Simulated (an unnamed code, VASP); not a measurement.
One calculation of GaSb, two programs

The input INCAR:

```
SYSTEM = GaSb
  PREC = Accurate
  ENCUT = 520
  EDIFF = 1E-7
  ISMEAR = 0
  SIGMA = 0.15
  LREAL = .False.
  LASPH = .True.
  NELM = 80
  ALGO = Normal
  ISIF = 2
  LWAVE = .False.
  LCHARG = .False.
  GGA = PS
  NBANDS = 16
```

File KPOINTS:

```
regular mesh
0
Gamma
  18 18 18
  0 0 0
```

POSCAR

```
GaSb
1.0
    0.0000000000      2.9792237448      2.9028333923
    2.9792237448      0.0000000000      2.9028333923
    2.9792237448      2.9792237448      0.0000000000
Ga Sb
1 1
Direct
    0.0000000000      0.0000000000      0.0000000000
    0.7500000000      0.7500000000      0.7500000000
```

Input for the unnamed code:

```yaml
crystal:
  lattice:
    - [0.0, 2.9792237448, 2.9028333923]
    - [2.9792237448, 0.0, 2.9028333923]
    - [2.9792237448, 2.9792237448, 0.0]
  atoms:
    - { symbol: Ga, position: [0.0, 0.0, 0.0] }
    - { symbol: Sb, position: [0.75, 0.75, 0.75] }
basis:
  ecutwfc: 420
kpoints:
  mp_grid: { grid: [18, 18, 18] }
hamiltonian:
  xc: pbesol
scf:
  occupations: { method: gaussian, width: 0.15 }
output:
  forces: true
  stress: true
  eigenvalues: true
```

Change from the starting cell: strain -0.025 along x and y, -0.050 along z, atoms carried along.

Alike in both runs: task single point; functional PBEsol; k mesh 18 × 18 × 18; occupations gaussian, width 0.15 eV; no spin polarisation.

|  | VASP | unnamed code |
| --- | --- | --- |
| version | VASP 6.6.1 | unnamed code |
| potentials or method | VASP PAW PBE potentials, release 64 (Ga_d, Sb) | scalar-relativistic, plane waves, PAW |
| plane-wave cutoff (eV) | 520 | 420 |
| valence electrons in the cell | 18 | 28 |

The unnamed code gave:

- gap on the k mesh at the Fermi level (eV): 0.39
- least direct gap on the mesh (eV): 0.64
- pressure (GPa): 6.7
- traceless stress, the component that is largest in VASP (GPa): 0.72

Which values does VASP return?

gap on the k mesh at the Fermi level (eV): 0.38; least direct gap on the mesh (eV): 0.66; pressure (GPa): 6.8; traceless stress, the component that is largest in VASP (GPa): 0.72.

VASP's potentials were made for PBE, not for PBEsol. The functional is the same, so the differences come from potentials, cutoffs and numerics. VASP's potentials hold 18 valence electrons a cell and the unnamed code's 28, so a difference there can come from the potentials and not from the codes.

Spin-orbit coupling is off throughout.

Run times:

- unnamed code: 8.5 s of wall time on 2 threads of an Intel Xeon 6975P-C (Granite Rapids), started by `dft run input.yaml --threads 2 --pin off --max-ram 5120MiB --backend cpu --events-out ev --progress --plain --runs-dir out`.

Each run was timed once on a shared host, so it is rough. A time includes anything else that the run computed. The unnamed code was a development build. These times show the scale of the cost.
